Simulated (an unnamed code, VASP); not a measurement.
# Two plane-wave programs on Cd2HgTe3

```
Cd Hg Te
1.0
     4.69057    0.00000    0.00000
    -2.34529    4.06216    0.00000
     0.00000    0.00000   11.47352
Cd Hg Te
2 1 3
Direct
  0.00000 0.00000 0.00054
  0.66667 0.33333 0.33337
  0.33333 0.66667 0.66673
  0.00000 0.00000 0.75065
  0.33333 0.66667 0.41565
  0.66667 0.33333 0.08306
```

Alike in both runs: functional PBE; k mesh 12 × 12 × 4; occupations fermi-dirac, width 0.15 eV; no spin polarisation.

The unnamed code relaxed the structure, and its values are those at the end. VASP's run is a single point on that final structure, the one shown.

|  | VASP | unnamed code |
| --- | --- | --- |
| version | VASP 6.6.1 | unnamed code |
| potentials or method | VASP PAW PBE potentials, release 64 (Cd, Hg, Te) | scalar-relativistic, plane waves, PAW |
| plane-wave cutoff (eV) | 500 | 420 |
| valence electrons in the cell | 54 | 108 |

```csv
,VASP,unnamed code,unnamed code less VASP
gap on the k mesh at the Fermi level (eV),none,none,-
pressure (GPa),0.1,0.0,-0.08
```

A gap of «none» marks a metal or a gap that the smearing closes. With one functional, cell and mesh, what is left measures potentials, basis and numerics. VASP's potentials hold 54 valence electrons a cell and the unnamed code's 108, so a difference there can come from the potentials and not from the codes.

Spin-orbit coupling is off throughout.

How long it took:

- unnamed code: 89 s of wall time on 4 threads of an Intel Xeon 6975P-C (Granite Rapids), started by `dft run input.yaml --threads 4 --pin off --max-ram 8192MiB --backend cpu --events-out ev --progress --plain --runs-dir out`.

Each run was timed once on a host shared with other jobs, which can slow it. The unnamed code's time covers its whole relaxation, of 4 steps. The unnamed code was a development build. These times show the scale of the cost.
